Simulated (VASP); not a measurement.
Here is a VASP 6.6.1 calculation.

File INCAR:

```
PREC = Accurate
ENCUT = 600
EDIFF = 1E-7
ISMEAR = 0
SIGMA = 0.1
LREAL = False
LASPH = True
NELM = 120
ALGO = Normal
ISIF = 3
LWAVE = False
LCHARG = False
GGA = PE
IBRION = 2
NSW = 90
EDIFFG = -0.04
GGA_COMPAT = False
NELMIN = 4
```

The input KPOINTS:

```
regular mesh
0
Gamma
  6 6 2
```

Contents of POSCAR:

```
Zr4ScO
1.0
    3.0477388800      0.0000000000      0.0000000000
    0.0000000000      3.0477388800      0.0000000000
    0.0000000000      0.0000000000     10.6591537500
Zr Sc O
4 1 1
Direct
    0.5000000000      0.5000000000      0.1703388400
    0.0000000000      0.0000000000      0.6526067300
    0.0000000000      0.0000000000      0.3473932700
    0.5000000000      0.5000000000      0.8296611600
    0.0000000000      0.0000000000      0.0000000000
    0.5000000000      0.5000000000      0.5000000000
```

Potentials or basis: VASP PAW PBE potentials, release 64 (Zr_sv, Sc_sv, O).

Run with:

```console
$ cat potpaw_PBE.64/Zr_sv/POTCAR potpaw_PBE.64/Sc_sv/POTCAR potpaw_PBE.64/O/POTCAR > POTCAR
$ mpirun -np 1 vasp_std > vasp.out
```

(1) What does it give for the band gap on the k mesh?

(2) What does it give for the relaxed cell?

Answers

(1) zero (an odd number of electrons rules out a gap without spin polarisation).

(2) a = 2.993 Å, b = 2.993 Å, c = 12.999 Å, α = 90.00°, β = 90.00°, γ = 90.00°.

The PBE cell relaxation behind this (6 atoms in its input) took 25 min of wall time on one MPI rank of Intel Xeon 6975P-C (Granite Rapids). The host was shared with other jobs.
